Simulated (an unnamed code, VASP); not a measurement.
**Ni2Cl in VASP and in the unnamed code**

```
CELL_PARAMETERS angstrom
0.00000 3.59543 3.59543
3.59543 0.00000 3.59543
3.59543 3.59543 0.00000
ATOMIC_POSITIONS crystal
Ni 0.62500 0.62500 0.62500
Ni 0.12500 0.62500 0.62500
Ni 0.62500 0.62500 0.12500
Ni 0.62500 0.12500 0.62500
Cl 0.00000 0.00000 0.00000
Cl 0.25000 0.25000 0.25000
```

Alike in both runs: task single point; functional PBE; k mesh 4 × 4 × 4; no spin polarisation.

|  | VASP | unnamed code |
| --- | --- | --- |
| version | VASP 6.6.1 | unnamed code |
| potentials or method | VASP PAW PBE potentials, release 64 (Ni, Cl) | PAW plane waves |
| plane-wave cutoff (eV) | 600 | 420 |
| occupations | tetrahedron | tetrahedron-uncorrected |
| valence electrons in the cell | 54 | 86 |

```tsv
	VASP	unnamed code	unnamed code less VASP
gap on the k mesh at the Fermi level (eV)	none	none	-
pressure (GPa)	-6.1	-6.1	-0.03
```

A gap of «none» marks a metal or a gap that the smearing closes. VASP's potentials hold 54 valence electrons a cell and the unnamed code's 86, so a difference there can come from the potentials and not from the codes. The unnamed code's warnings: band table not solved further.

The k mesh is coarse, so the values compare programs but aren't converged.

Time and hardware:

|  | VASP | unnamed code |
| --- | --- | --- |
| wall time | not given | 3 s |
| run on | 1 core | 1 thread |
| processor | Intel Xeon 8259CL | Arm Neoverse V2 |
| launch command | `mpirun -np 1 vasp_std > vasp.out` | `dft run input.yaml --threads 1 --pin off --max-ram 2560MiB --backend cpu --events-out ev --progress --plain --runs-dir out` |

Each time is that of a single run on a shared host, so it is rough. A time includes anything else that the run computed. The unnamed code was a development build. These times show the scale of the cost.
